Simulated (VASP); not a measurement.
Input of a VASP 6.6.1 run:

Contents of INCAR:

```
PREC = Accurate ; ENCUT = 520
EDIFF = 1E-6 ; ISMEAR = -1
SIGMA = 0.05 ; LREAL = False
LASPH = True ; NELM = 100
ALGO = Fast ; ISIF = 2
LWAVE = False ; LCHARG = False
GGA = PE ; NBANDS = 20
```

Contents of KPOINTS:

```
regular mesh
0
Gamma
  8 8 8
```

The input POSCAR:

```
TiSn
1.0
    0.0000000000      2.8005500000      2.8005500000
    2.8005500000      0.0000000000      2.8005500000
    2.8005500000      2.8005500000      0.0000000000
Ti Sn
1 1
Direct
    0.0089160000     -0.0072300000     -0.0059980000
    0.5031900000      0.4973620000      0.5021440000
```

Potentials or basis: VASP PAW PBE potentials, release 64 (Ti_sv, Sn_d).

Command:

```sh
$ cat potpaw_PBE.64/Ti_sv/POTCAR potpaw_PBE.64/Sn_d/POTCAR > POTCAR
$ mpirun -np 1 vasp_std > vasp.out
```

(1) Estimate the pressure.

(2) Estimate the largest force.

Results:

(1) 0.0 GPa.

(2) 0.265 eV/Å.

Caveat: the cell differs from its parent crystal (atoms moved at random).

Time and hardware: the PBE single point behind this (2 atoms in its input) needed 7 min on one MPI rank of Intel Xeon Platinum 8488C (Sapphire Rapids). The host was shared with other jobs.
